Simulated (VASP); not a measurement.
Wanted: the native input for a VASP 6.6.1 run.

| Property | Result |
| --- | --- |
| Task | relaxation of shape and atoms at fixed volume |
| Functional | r2SCAN |
| Potentials or basis | VASP PAW PBE potentials, release 64 (As, Se) |
| Cutoff | 600 eV |
| k mesh | 8 × 8 × 8 |
| Occupations | gaussian, width 0.1 eV |
| Spin | no spin polarisation |
| Dipole correction | no |
| Further INCAR settings | ALGO = Normal; EDIFF = 1e-06; IBRION = 2; EDIFFG = -0.01; NSW = 50; ISIF = 4 |

Crystal: As2Se.

```
As Se
1.0
    -3.43335    3.43335    2.58200
     3.43335   -3.43335    2.58200
     3.43335    3.43335   -2.58200
As Se
4 2
Direct
  0.87500 0.12500 0.75000
  0.37500 0.12500 0.25000
  0.87500 0.62500 0.75000
  0.87500 0.12500 0.25000
  0.50000 0.50000 0.00000
  0.25000 0.75000 0.50000
```

One way to write it, as run:

POSCAR

```
As2Se
1.0
   -3.4333461626      3.4333461626      2.5819986698
    3.4333461626     -3.4333461626      2.5819986698
    3.4333461626      3.4333461626     -2.5819986698
As Se
4 2
Direct
    0.8750000000      0.1250000000      0.7500000000
    0.3750000000      0.1250000000      0.2500000000
    0.8750000000      0.6250000000      0.7500000000
    0.8750000000      0.1250000000      0.2500000000
    0.5000000000      0.5000000000      0.0000000000
    0.2500000000      0.7500000000      0.5000000000
```

INCAR.step1

```
SYSTEM = As2Se
PREC     = Accurate       ! precision mode
ENCUT    = 600            ! plane-wave cutoff, eV
ISMEAR   = 0              ! smearing method
SIGMA    = 0.1            ! smearing width, eV
LREAL    = .FALSE.        ! projectors in reciprocal space
LASPH    = .TRUE.         ! aspherical terms in the spheres
NELM     = 80             ! most SCF steps
GGA      = PE             ! functional
ALGO     = Normal         ! electronic algorithm
EDIFF    = 1E-4           ! SCF threshold, eV
LWAVE    = .TRUE.         ! write WAVECAR
LCHARG   = .FALSE.        ! write CHGCAR
```

INCAR.step2

```
SYSTEM = As2Se
PREC     = Accurate       ! precision mode
ENCUT    = 600            ! plane-wave cutoff, eV
EDIFF    = 1E-6           ! SCF threshold, eV
ISMEAR   = 0              ! smearing method
SIGMA    = 0.1            ! smearing width, eV
LREAL    = .FALSE.        ! projectors in reciprocal space
LASPH    = .TRUE.         ! aspherical terms in the spheres
NELM     = 80             ! most SCF steps
ALGO     = Normal         ! electronic algorithm
ISIF     = 4              ! what is computed and relaxed
LWAVE    = .FALSE.        ! write WAVECAR
LCHARG   = .FALSE.        ! write CHGCAR
METAGGA  = R2SCAN         ! meta-GGA
LMIXTAU  = .TRUE.       
IBRION   = 2              ! ionic algorithm
NSW      = 50             ! ionic steps
EDIFFG   = -0.01          ! ionic threshold
ISTART   = 1
```

KPOINTS

```
Automatic mesh
0
G
  8 8 8
  0 0 0
```

Potentials or basis: VASP PAW PBE potentials, release 64 (As, Se).

The run is started by

```bash
$ cat potpaw_PBE.64/As/POTCAR potpaw_PBE.64/Se/POTCAR > POTCAR
$ cp INCAR.step1 INCAR
$ mpirun -np 1 vasp_std > vasp.out
$ cp INCAR.step2 INCAR
$ mpirun -np 1 vasp_std > vasp.out
```

Results of the run:

| Quantity | Value |
| --- | --- |
| Energy gained by relaxing | 0.3 meV/atom |
| Ionic steps | 3 |
| Pressure after relaxing | 5.1 GPa |
| Band gap on the k mesh | zero (bands 16 and 17 overlap by 0.47 eV) |

Caveat: the PAW data sets were made with another functional, which shifts forces and pressure a little.

Wall time 21 min on 1 thread of Intel(R) Xeon(R) Platinum 8488C (Sapphire Rapids), on a shared host, peak memory 0.46 GiB.
